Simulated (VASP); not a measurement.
The system is CoSi.

```xyz
8
Lattice="4.4307 0.0000 0.0000 0.0000 4.4307 0.0000 0.0000 0.0000 4.4307" Properties=species:S:1:pos:R:3 pbc="T T T"
Co    0.6426    0.6426    0.6426
Co    1.5728    3.7881    2.8580
Co    2.8580    1.5728    3.7881
Co    3.7881    2.8580    1.5728
Si    3.7359    3.7359    3.7359
Si    2.9102    0.6948    1.5206
Si    1.5206    2.9102    0.6948
Si    0.6948    1.5206    2.9102
```

* Program: VASP 6.6.1
* Task: relaxation of cell and atoms
* Functional: r2SCAN
* Potentials or basis: VASP PAW PBE potentials, release 64 (Co, Si)
* Cutoff: 600 eV
* k mesh: 6 × 6 × 6
* Occupations: fermi-dirac, width 0.02 eV
* Spin: no spin polarisation

At the start: pressure -7.5 GPa; volume 10.87 Å³/atom.

Where does the relaxation end?

Over 10 steps the energy falls by 8.3 meV/atom and the volume is 10.53 Å³/atom (-3.2 %); space group P2_13 (No. 198, to 0.1 Å) before and after.

The path:
```
step  energy change (eV)  largest force (eV/Å)  pressure (GPa)  volume (Å³)
   1              0.0000                0.0294           -7.45        86.98
   2              0.0586                0.1741           11.79        80.77
   3             -0.0652                0.0511           -0.08        84.29
   4             -0.0652                0.0530            0.01        84.24
   5             -0.0658                0.0349            0.08        84.21
   6             -0.0657                0.0520            0.11        84.16
   7             -0.0661                0.0131            0.09        84.19
   8             -0.0661                0.0066           -0.15        84.27
   9             -0.0661                0.0087           -0.09        84.24
  10             -0.0661                0.0027            0.00        84.21
```

Final structure:
```yaml
crystal:
  lattice:
    - [4.38319, 0.00000, 0.00000]
    - [0.00000, 4.38319, 0.00000]
    - [0.00000, 0.00000, 4.38319]
  atoms:
    - { symbol: Co, position: [0.14578, 0.14578, 0.14578] }
    - { symbol: Co, position: [0.35422, 0.85422, 0.64578] }
    - { symbol: Co, position: [0.64578, 0.35422, 0.85422] }
    - { symbol: Co, position: [0.85422, 0.64578, 0.35422] }
    - { symbol: Si, position: [0.84364, 0.84364, 0.84364] }
    - { symbol: Si, position: [0.65636, 0.15636, 0.34364] }
    - { symbol: Si, position: [0.34364, 0.65636, 0.15636] }
    - { symbol: Si, position: [0.15636, 0.34364, 0.65636] }
```

Caveat: the PAW data sets were made with another functional, which shifts forces and pressure a little.

Time and hardware: the r2SCAN cell relaxation behind this (8 atoms in its input) took 54 min (wall time) on one MPI rank of Intel Xeon 8259CL. Command: `mpirun -np 1 vasp_std > vasp.out`. The host was shared with other jobs.
